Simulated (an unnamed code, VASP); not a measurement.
Ga3Si2N: VASP beside the unnamed code

Contents of INCAR:

```
ALGO = Normal ; EDIFF = 1E-6
ENCUT = 600 ; GGA = PE
GGA_COMPAT = False ; ISIF = 2
ISMEAR = 0 ; ISPIN = 2
LASPH = True ; LCHARG = True
LELF = True ; LORBIT = 11
LREAL = False ; LVHAR = True
LWAVE = False ; MAGMOM = 0 0 0 0 0 1
NBANDS = 39 ; NELM = 200
PREC = Accurate ; SIGMA = 0.1
```

File KPOINTS:

```
k-points
0
Gamma
  6 6 4
```

POSCAR

```
Ga3Si2N
1.0
    5.3219249900      0.0000000000      0.0000000000
   -2.6609625000      4.6089222400      0.0000000000
    0.0000000000      0.0000000000      4.0452718700
Ga Si N
3 2 1
Direct
    0.5000000000      0.5000000000      0.5000000000
    0.5000000000      0.0000000000      0.5000000000
    0.0000000000      0.5000000000      0.5000000000
    0.6666666700      0.3333333300      0.0000000000
    0.3333333300      0.6666666700      0.0000000000
    0.0000000000      0.0000000000      0.0000000000
```

Input for the unnamed code:

```yaml
crystal:
  lattice:
    - [5.32192499, 0.0, 0.0]
    - [-2.6609625, 4.60892224, 0.0]
    - [0.0, 0.0, 4.04527187]
  atoms:
    - { symbol: Ga, position: [0.5, 0.5, 0.5] }
    - { symbol: Ga, position: [0.5, 0.0, 0.5] }
    - { symbol: Ga, position: [0.0, 0.5, 0.5] }
    - { symbol: Si, position: [0.66666667, 0.33333333, 0.0] }
    - { symbol: Si, position: [0.33333333, 0.66666667, 0.0] }
    - { symbol: "N", position: [0.0, 0.0, 0.0], spin: 1.0 }
basis:
  ecutwfc: 420
kpoints:
  mp_grid: { grid: [6, 6, 4] }
hamiltonian:
  xc: pbe
scf:
  occupations: { method: gaussian, width: 0.1 }
  lower_state_search: "off"
output:
  forces: true
  stress: true
  eigenvalues: true
  populations: true
magnetization:
  spin_polarized: true
```

Change from the starting cell: species swapped into the EuAl2Ag3 type (P6/mmm, No. 191).

Alike in both runs: task single point; functional PBE; k mesh 6 × 6 × 4; occupations gaussian, width 0.1 eV; collinear spin.

|  | VASP | unnamed code |
| --- | --- | --- |
| version | VASP 6.6.1 | unnamed code |
| potentials or method | VASP PAW PBE potentials, release 64 (Ga_d, Si, N) | scalar-relativistic, plane waves, PAW |
| plane-wave cutoff (eV) | 600 | 420 |
| valence electrons in the cell | 52 | 52 |

The unnamed code gave:

* gap on the k mesh at the Fermi level (eV): none
* pressure (GPa): 8.4
* traceless stress, the component that is largest in VASP (GPa): 3.39
* net moment per atom (μB): 0.35
* size of the moment on the site where the two differ most (μB): 1.87

**Question.** What did VASP give for the same quantities?

**Answer.** gap on the k mesh at the Fermi level (eV): none; pressure (GPa): 8.5; traceless stress, the component that is largest in VASP (GPa): 3.42; net moment per atom (μB): 0.35; size of the moment on the site where the two differ most (μB): 1.33.

Site moments also hang on the region over which each program counts them. A gap of «none» marks a metal or a gap that the smearing closes.

The k mesh is coarse, so the values compare programs but aren't converged.

Time and hardware:

|  | VASP | unnamed code |
| --- | --- | --- |
| wall time | not given | 15 s |
| run on | 1 core | 1 thread |
| processor | virtual AMD Turin | Arm Neoverse V1 |
| launch command | `mpirun -np 1 vasp_std > vasp.out` | `dft run input.yaml --threads 1 --pin off --max-ram 2048MiB --backend cpu --events-out ev --progress --plain --runs-dir out` |

Each run was timed once on a host shared with other jobs, which can slow it. A time includes anything else that the run computed. The unnamed code was a development build.
